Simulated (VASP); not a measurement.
Set up this calculation in VASP 6.6.1, as the native input.

```
Task                   : single point
Functional             : PBE
Potentials or basis    : VASP PAW PBE potentials, release 64 (Eu, Ir, In_d, Ge_d)
Cutoff                 : 520 eV
k mesh                 : 4 × 4 × 2, shifted
Occupations            : fermi-dirac, width 0.1369 eV
Spin                   : collinear spin
Starting moments       : [7.55, -0.02, -0.01, -0.01, 0.0, 0.0, 0.0, -0.01] μB
Dipole correction      : no
Further INCAR settings : ALGO = Normal; EDIFF = 1e-07; NBANDS = 67
```

The structure of EuIn4Ge2Ir (a cell with a defect) lies in POSCAR:

```
EuIn4Ge2Ir
1.0
    4.6835410000     -0.0046210000     -0.0072310000
   -0.0046210000      4.7424620000     -0.0335510000
   -0.0142570000     -0.0661500000      9.3718940000
Eu Ir In Ge
1 1 4 2
Direct
    0.9839100000      0.0043130000      0.4947320000
    0.0037790000      0.9934970000      0.0007450000
    0.9949910000      0.4910120000      0.1714660000
    0.5080750000      0.9910020000      0.1694540000
    0.4827740000      0.0047250000      0.8367770000
    0.5040640000      0.5029060000      0.3570370000
    0.9854550000      0.4929090000      0.8262480000
    0.4941480000      0.4931180000      0.6424880000
```

The input as run:

INCAR

```
SYSTEM = EuIn4Ge2Ir
  PREC = Accurate
  ENCUT = 520
  EDIFF = 1E-7
  ISMEAR = -1
  SIGMA = 0.1369
  LREAL = .FALSE.
  LASPH = .TRUE.
  NELM = 150
  ALGO = Normal
  ISIF = 2
  LWAVE = .FALSE.
  LCHARG = .FALSE.
  ISPIN = 2
  MAGMOM = 7.55 -0.02 -0.01 -0.01 0 0 0 -0.01
  LORBIT = 11
  LMAXMIX = 6
  GGA = PE
  NBANDS = 67
```

KPOINTS

```
Automatic mesh
0
Gamma
  4 4 2
  0.5 0 0
```

Potentials or basis: VASP PAW PBE potentials, release 64 (Eu, Ir, In_d, Ge_d).

Launch:

```bash
$ cat potpaw_PBE.64/Eu/POTCAR potpaw_PBE.64/Ir/POTCAR potpaw_PBE.64/In_d/POTCAR potpaw_PBE.64/Ge_d/POTCAR > POTCAR
$ mpirun -np 1 vasp_std > vasp.out
```

Results of the run:

```json
{"Pressure": "-3.9 GPa", "Largest force": "0.860 eV/Å", "Net moment": "6.93 μB per cell", "Site moments": "Eu +6.60; Ir -0.02; In -0.01, -0.00; Ge -0.00, -0.01 μB", "Valence electrons inside the program's atomic spheres": "Eu 14.69; Ir 8.11; In 11.39, 11.40, 11.35, 11.52; Ge 12.10, 12.23"}
```

It took 8.3 min on 1 thread of Intel(R) Xeon(R) 6975P-C (Granite Rapids), on a shared host, peak memory 0.61 GiB.
